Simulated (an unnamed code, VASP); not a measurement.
# One calculation of Re, two programs

File INCAR:

```
PREC = Accurate
ENCUT = 520
EDIFF = 1E-7
ISMEAR = 0
SIGMA = 0.15
LREAL = False
LASPH = True
NELM = 80
ALGO = Fast
ISIF = 2
LWAVE = False
LCHARG = True
GGA = PE
LELF = True
LVHAR = True
NBANDS = 14
```

The input KPOINTS:

```
regular mesh
0
Gamma
  18 18 10
```

The input POSCAR:

```
Re
1.0
    2.8858171185      0.0000000000      0.0000000000
   -1.4429085592      2.4991909353      0.0000000000
    0.0000000000      0.0000000000      4.4842238099
Re
2
Direct
    0.3333333333      0.6666666667      0.2391620039
    0.6666666667      0.3333333333      0.7608379961
```

Input for the unnamed code:

```yaml
crystal:
  lattice:
    - [2.8858171185, 0.0, 0.0]
    - [-1.4429085592, 2.4991909353, 0.0]
    - [0.0, 0.0, 4.4842238099]
  atoms:
    - { symbol: Re, position: [0.3333333333, 0.6666666667, 0.2391620039] }
    - { symbol: Re, position: [0.6666666667, 0.3333333333, 0.7608379961] }
basis:
  ecutwfc: 420
kpoints:
  mp_grid: { grid: [18, 18, 10] }
hamiltonian:
  xc: pbe
scf:
  occupations: { method: gaussian, width: 0.15 }
output:
  forces: true
  stress: true
  eigenvalues: true
```

Change from the starting cell: mode 4 frozen in at -0.049 Å, equal normal strain along x and y +0.0400.

Alike in both runs: task single point; functional PBE; k mesh 18 × 18 × 10; occupations gaussian, width 0.15 eV; no spin polarisation.

|  | VASP | unnamed code |
| --- | --- | --- |
| version | VASP 6.6.1 | unnamed code |
| potentials or method | VASP PAW PBE potentials, release 64 (Re) | scalar-relativistic, plane waves, PAW |
| plane-wave cutoff (eV) | 520 | 420 |
| valence electrons in the cell | 14 | 30 |

```tsv
	VASP	unnamed code	unnamed code less VASP
gap on the k mesh at the Fermi level (eV)	none	none	-
pressure (GPa)	-23.1	-22.2	+0.85
traceless stress, the component that is largest in VASP (GPa)	8.31	8.56	+0.254
rms of the force components (eV/Å)	0.069	0.097	+0.0279
```

Atom by atom the forces differ by 0.028 eV/Å (rms over components). A gap of «none» marks a metal or a gap that the smearing closes. VASP's potentials hold 14 valence electrons a cell and the unnamed code's 30, so a difference there can come from the potentials and not from the codes.

Neither program's run includes spin-orbit coupling.

Time and hardware:

|  | unnamed code | VASP |
| --- | --- | --- |
| wall time | 9 s | not given |
| run on | 1 thread | 1 core |
| processor | Arm Neoverse V1 | Intel Xeon 6975P-C (Granite Rapids) |
| launch command | `dft run input.yaml --threads 1 --pin off --max-ram 2048MiB --backend cpu --events-out ev --progress --plain --runs-dir out` | `mpirun -np 1 vasp_std > vasp.out` |

Each run was timed once on a host shared with other jobs, which can slow it. A run may also have computed things that aren't shown. The unnamed code was a development build. These times show the scale of the cost.
